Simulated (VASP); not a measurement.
# Sn32O31 (a cell with a defect): single point with PBE

The system is Sn32O31 (a cell with a defect).

```
CELL_PARAMETERS angstrom
-6.71001 0.00000 -8.44394
-6.71001 0.00000 8.44394
6.71001 11.34821 0.00000
ATOMIC_POSITIONS crystal
Sn 0.92748 0.18895 0.11630
Sn 0.93133 0.68582 0.61676
Sn 0.42837 0.18756 0.11421
Sn 0.92971 0.18361 0.61685
Sn 0.68267 0.43316 0.61534
Sn 0.43382 0.68704 0.61781
Sn 0.92696 0.68596 0.11433
Sn 0.67843 0.93650 0.11550
Sn 0.43045 0.18460 0.61486
Sn 0.16106 0.43751 0.59855
Sn 0.67609 0.43725 0.11328
Sn 0.42819 0.68648 0.11449
Sn 0.17773 0.93738 0.11496
Sn 0.67809 0.93572 0.61383
Sn 0.17907 0.43718 0.11539
Sn 0.18299 0.93270 0.61552
Sn 0.06507 0.07251 0.38728
Sn 0.06307 0.57129 0.88434
Sn 0.56572 0.07041 0.38326
Sn 0.06191 0.07308 0.88566
Sn 0.81306 0.32095 0.88399
Sn 0.56078 0.57174 0.88285
Sn 0.07039 0.55770 0.38944
Sn 0.81665 0.81957 0.38593
Sn 0.56324 0.07094 0.88397
Sn 0.31119 0.32225 0.88274
Sn 0.83122 0.31974 0.38960
Sn 0.56625 0.57018 0.38611
Sn 0.31308 0.81741 0.38326
Sn 0.81269 0.82387 0.88574
Sn 0.31496 0.32329 0.38800
Sn 0.31327 0.82150 0.88440
O 0.03750 0.90899 0.94638
O 0.53949 0.40747 0.44869
O 0.03833 0.40790 0.94633
O 0.78604 0.65934 0.94590
O 0.53864 0.90816 0.94646
O 0.04184 0.91014 0.44938
O 0.79131 0.15336 0.44669
O 0.53591 0.40756 0.94338
O 0.28816 0.65734 0.94532
O 0.79114 0.65682 0.44804
O 0.53874 0.90480 0.44351
O 0.28962 0.15754 0.44680
O 0.78849 0.15800 0.94628
O 0.29369 0.65549 0.44740
O 0.28659 0.16002 0.94576
O 0.84330 0.96406 0.05573
O 0.84698 0.46022 0.55416
O 0.34069 0.96237 0.05282
O 0.84405 0.95929 0.55476
O 0.59412 0.20861 0.55309
O 0.34191 0.46238 0.55709
O 0.84005 0.46120 0.05196
O 0.59171 0.71124 0.05284
O 0.34483 0.95909 0.55285
O 0.09387 0.21547 0.55579
O 0.59084 0.21197 0.05191
O 0.34165 0.46130 0.05275
O 0.09064 0.71223 0.05279
O 0.59587 0.71100 0.55527
O 0.09178 0.21252 0.05567
O 0.09362 0.70733 0.55361
```

| Property | Result |
| --- | --- |
| Program | VASP 6.6.1 |
| Task | single point |
| Functional | PBE |
| Potentials or basis | VASP PAW PBE potentials, release 64 (Sn_d, O) |
| Cutoff | 520 eV |
| k mesh | 1 × 1 × 1 |
| Occupations | gaussian, width 0.05 eV |
| Spin | collinear spin |

```
Pressure                                              : 0.8 GPa
Largest force                                         : 0.125 eV/Å
Band gap on the k mesh                                : 1.18 eV
Net moment                                            : 0.00 μB per cell
Valence electrons inside the program's atomic spheres : Sn 12.15, 12.14, 12.13 (each value once); O 4.99, 4.98 (each value once)
```

Forces in eV/Å, atoms in the order of the input:
```
Sn  -0.001  0.099  0.024
Sn   0.005  0.057  0.001
Sn   0.011  0.077  0.031
Sn  -0.049  0.115  0.005
Sn  -0.009  0.078  0.001
Sn   0.001  0.097  0.033
Sn  -0.005  0.069  0.024
Sn   0.002  0.077  0.034
Sn   0.000  0.088  0.002
Sn  -0.014  0.073  0.080
Sn  -0.002  0.071  0.025
Sn   0.003  0.063  0.029
Sn   0.001  0.084  0.018
Sn  -0.006  0.078  0.043
Sn  -0.004  0.078  0.039
Sn   0.028  0.078  0.024
Sn   0.014 -0.092  0.052
Sn  -0.005 -0.092  0.022
Sn   0.007 -0.066  0.015
Sn  -0.008 -0.073  0.041
Sn   0.000 -0.083  0.020
Sn   0.003 -0.085  0.036
Sn   0.039 -0.066  0.003
Sn  -0.001 -0.076  0.019
Sn   0.000 -0.083  0.019
Sn   0.006 -0.084  0.040
Sn  -0.038 -0.082 -0.009
Sn   0.005 -0.085  0.007
Sn   0.026 -0.057 -0.011
Sn  -0.003 -0.071  0.027
Sn  -0.015 -0.107  0.030
Sn   0.009 -0.091  0.026
O    0.000  0.000 -0.021
O    0.004  0.007 -0.031
O    0.003  0.014 -0.028
O   -0.009  0.015 -0.029
O   -0.006  0.012 -0.029
O   -0.001 -0.002 -0.042
O   -0.023 -0.004  0.021
O   -0.004  0.013 -0.037
O   -0.004  0.006 -0.025
O   -0.003 -0.008 -0.008
O   -0.002 -0.028 -0.023
O   -0.003  0.000 -0.037
O    0.001 -0.006 -0.022
O    0.004  0.012  0.008
O    0.004  0.015 -0.030
O    0.008  0.001 -0.029
O    0.006 -0.044 -0.009
O   -0.009 -0.001 -0.019
O    0.019  0.001 -0.033
O    0.006 -0.010 -0.024
O   -0.002  0.011 -0.046
O   -0.001  0.003 -0.018
O    0.003  0.012 -0.024
O   -0.005  0.000 -0.022
O    0.030  0.018 -0.052
O    0.000  0.002 -0.020
O   -0.005  0.012 -0.025
O    0.004  0.005 -0.016
O   -0.004  0.008 -0.038
O   -0.006  0.003 -0.026
O   -0.006 -0.054 -0.018
```

Stress tensor (GPa, compression positive):
```
 0.44 -0.01  0.00
-0.01  1.30  0.01
 0.00  0.01  0.64
```

Levels at points of the mesh, in eV from the valence-band top:
Spin up:
| k point | band 315 | band 316 | band 317 | band 318 | band 319 | band 320 |
| --- | --- | --- | --- | --- | --- | --- |
| (0.00, 0.00, 0.00) | -0.82 | -0.41 | 0.00 | 1.18 | 1.32 | 1.57 |
Spin down:
| k point | band 314 | band 315 | band 316 | band 317 | band 318 | band 319 | band 320 | band 321 |
| --- | --- | --- | --- | --- | --- | --- | --- | --- |
| (0.00, 0.00, 0.00) | -0.83 | -0.82 | -0.41 | 0.00 | 1.18 | 1.32 | 1.57 | 1.67 |

Wall time 5.1 min on 1 × NVIDIA H100 80GB with 1 thread of AMD EPYC 7R13 Processor (Zen 3), with other jobs on the host, peak memory 2.1 GiB.

Caveat: the k points lie up to 0.66 Å⁻¹ apart; spin-orbit coupling is left out, which moves the levels of the heavy elements.
